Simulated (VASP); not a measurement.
A run of VASP 6.6.1 is set up as follows.

The input INCAR:

```
SYSTEM = TiSO
PREC = Accurate ; ENCUT = 520
EDIFF = 1E-6 ; ISMEAR = 0
SIGMA = 0.01 ; LREAL = .False.
LASPH = .True. ; NELM = 120
ALGO = Normal ; ISIF = 2
LWAVE = .False. ; LCHARG = .False.
LDIPOL = .True. ; IDIPOL = 3
DIPOL = 0.5 0.5 0.305 ; GGA = PS
IVDW = 12 ; NBANDS = 19
GGA_COMPAT = .False. ; NELMDL = -8
```

Contents of KPOINTS:

```
Automatic mesh
0
Gamma
  6 6 1
  0 0 0
```

File POSCAR:

```
TiSO
1.0
    3.1667696418      0.0000000000      0.0000000000
   -1.5833848209      2.7425029577      0.0000000000
    0.0000000000      0.0000000000     29.5360470112
Ti O S
1 1 1
Direct
    0.0000000000      0.0000000000      0.3136102055
    0.3333333333      0.6666666667      0.3402049802
    0.6666666667      0.3333333333      0.2603220375
```

Potentials or basis: VASP PAW PBE potentials, release 64 (Ti_sv, O, S).

Command:

```console
$ cat potpaw_PBE.64/Ti_sv/POTCAR potpaw_PBE.64/O/POTCAR potpaw_PBE.64/S/POTCAR > POTCAR
$ mpirun -np 1 vasp_std > vasp.out
```

(1) Predict the largest force.

(2) Estimate the band gap on the k mesh.

(3) Estimate the dispersion energy per atom.

Answers

(1) 0.153 eV/Å.

(2) 0.56 eV.

(3) -0.154 eV.

Caveat: the PAW data sets were made with another functional, which shifts forces and pressure a little.

Run time: the PBEsol+D3(BJ) single point behind this (3 atoms in its input) took 77 s of wall time on one MPI rank of Intel Xeon (Emerald Rapids). The host was shared, so the time is rough.
